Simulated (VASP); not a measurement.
Be2Se3:

```
CELL_PARAMETERS angstrom
4.08899 0.00000 0.00000
-2.04450 3.54117 0.00000
0.00000 0.00000 7.13414
ATOMIC_POSITIONS crystal
Be 0.00000 0.00000 0.87987
Be 0.00000 0.00000 0.12013
Se 0.66667 0.33333 0.50000
Se 0.66667 0.33333 0.00000
Se 0.00000 0.00000 0.50000
```

The cell was generated, and may not be a known phase.

```yaml
Program: VASP 6.6.1
Task: relaxation of cell and atoms
Functional: PBE
Potentials_or_basis: VASP PAW PBE potentials, release 64 (Be, Se)
Cutoff: 600 eV
k_mesh: 5 × 5 × 3
Occupations: gaussian, width 0.2 eV
Spin: no spin polarisation
```

At the start: pressure 9.9 GPa; volume 20.66 Å³/atom.

Q: How do energy, volume and symmetry change on relaxing?

A: Over 14 steps the energy falls by 326.8 meV/atom and the volume is 22.92 Å³/atom (+10.9 %); space group P-6m2 (No. 187, to 0.1 Å) before and after.

The path:
```tsv
step	energy change (eV)	largest force (eV/Å)	pressure (GPa)	volume (Å³)
1	0.0000	4.1479	9.86	103.30
2	-1.0531	0.0307	-3.09	123.41
3	-1.0734	0.2340	-1.89	120.05
4	-1.2700	0.4419	-1.36	116.92
5	-1.3257	0.5219	-0.72	115.22
6	-1.5155	0.5752	0.92	111.65
7	-0.9160	0.7667	9.31	103.83
8	-1.5751	0.5718	1.80	110.15
9	-1.5808	0.4663	2.58	109.11
10	-1.5830	0.4984	2.35	109.39
11	-1.5539	0.6101	1.29	114.36
12	-1.6105	0.0525	1.73	111.39
13	-1.6251	0.1093	-0.81	116.64
14	-1.6338	0.0519	0.10	114.59
```

Final structure:
```
Be Se
1.0
     4.58351    0.00000    0.00000
    -2.29175    3.96943    0.00000
     0.00000    0.00000    6.29825
Be Se
2 3
Direct
  0.00000 0.00000 0.84053
  0.00000 0.00000 0.15947
  0.66667 0.33333 0.50000
  0.66667 0.33333 0.00000
  0.00000 0.00000 0.50000
```

Caveat: the relaxation stopped at a loose force limit of 0.08 eV/Å, so its end isn't a converged minimum.

Timing: the PBE cell relaxation behind this (5 atoms in its input) took 5.2 min (wall time) on one MPI rank of Intel Xeon (Emerald Rapids). Launch command: `mpirun -np 1 vasp_std > vasp.out`. The host was shared with other jobs, which can slow a run.
